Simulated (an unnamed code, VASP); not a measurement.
**Two plane-wave programs on Cs2Cu**

The input INCAR:

```
PREC = Accurate ; ENCUT = 520
EDIFF = 1E-6 ; ISMEAR = 0
SIGMA = 0.1 ; LREAL = False
LASPH = True ; NELM = 60
ALGO = Normal ; ISIF = 2
LWAVE = False ; LCHARG = True
GGA = PE ; LELF = True
LVHAR = True ; NBANDS = 38
```

Contents of KPOINTS:

```
Automatic mesh
0
Gamma
  4 4 4
```

POSCAR

```
Cs2Cu
1.0
    0.0000000000      4.7116793964      4.7116793964
    4.7116793964      0.0000000000      4.7116793964
    4.7116793964      4.7116793964      0.0000000000
Cs Cu
4 2
Direct
    0.6250000000      0.6250000000      0.6250000000
    0.1250000000      0.6250000000      0.6250000000
    0.6250000000      0.6250000000      0.1250000000
    0.6250000000      0.1250000000      0.6250000000
    0.0000000000      0.0000000000      0.0000000000
    0.2500000000      0.2500000000      0.2500000000
```

Input for the unnamed code:

```yaml
crystal:
  lattice:
    - [0.0, 4.7116793964, 4.7116793964]
    - [4.7116793964, 0.0, 4.7116793964]
    - [4.7116793964, 4.7116793964, 0.0]
  atoms:
    - { symbol: Cs, position: [0.625, 0.625, 0.625] }
    - { symbol: Cs, position: [0.125, 0.625, 0.625] }
    - { symbol: Cs, position: [0.625, 0.625, 0.125] }
    - { symbol: Cs, position: [0.625, 0.125, 0.625] }
    - { symbol: Cu, position: [0.0, 0.0, 0.0] }
    - { symbol: Cu, position: [0.25, 0.25, 0.25] }
basis:
  ecutwfc: 420
kpoints:
  mp_grid: { grid: [4, 4, 4] }
hamiltonian:
  xc: pbe
scf:
  occupations: { method: gaussian, width: 0.1 }
  lower_state_search: "off"
output:
  forces: true
  stress: true
  eigenvalues: true
```

Alike in both runs: task single point; functional PBE; k mesh 4 × 4 × 4; occupations gaussian, width 0.1 eV; no spin polarisation.

|  | VASP | unnamed code |
| --- | --- | --- |
| version | VASP 6.6.1 | unnamed code |
| potentials or method | VASP PAW PBE potentials, release 64 (Cs_sv, Cu) | scalar-relativistic, plane waves, PAW |
| plane-wave cutoff (eV) | 520 | 420 |
| valence electrons in the cell | 58 | 74 |

|  | VASP | unnamed code | unnamed code less VASP |
| --- | --- | --- | --- |
| gap on the k mesh at the Fermi level (eV) | none | none | - |
| pressure (GPa) | 5.2 | 4.9 | -0.31 |

A gap of «none» marks a metal or a gap that the smearing closes. With one functional, cell and mesh, what is left measures potentials, basis and numerics. VASP's potentials hold 58 valence electrons a cell and the unnamed code's 74, so a difference there can come from the potentials and not from the codes.

Neither program's run includes spin-orbit coupling.

Cost of the runs:

|  | unnamed code | VASP |
| --- | --- | --- |
| wall time | 3.3 s | not given |
| run on | 1 thread | 1 core |
| processor | AMD EPYC 9B14 (Zen 4) | Intel Xeon 6975P-C (Granite Rapids) |
| launch command | `dft run input.yaml --threads 1 --pin off --max-ram 2560MiB --backend cpu --events-out ev --progress --plain --runs-dir out` | `mpirun -np 1 vasp_std > vasp.out` |

Each run was timed once on a host shared with other jobs, which can slow it. A run may also have computed things that aren't shown. The unnamed code was a development build. These times show the scale of the cost.
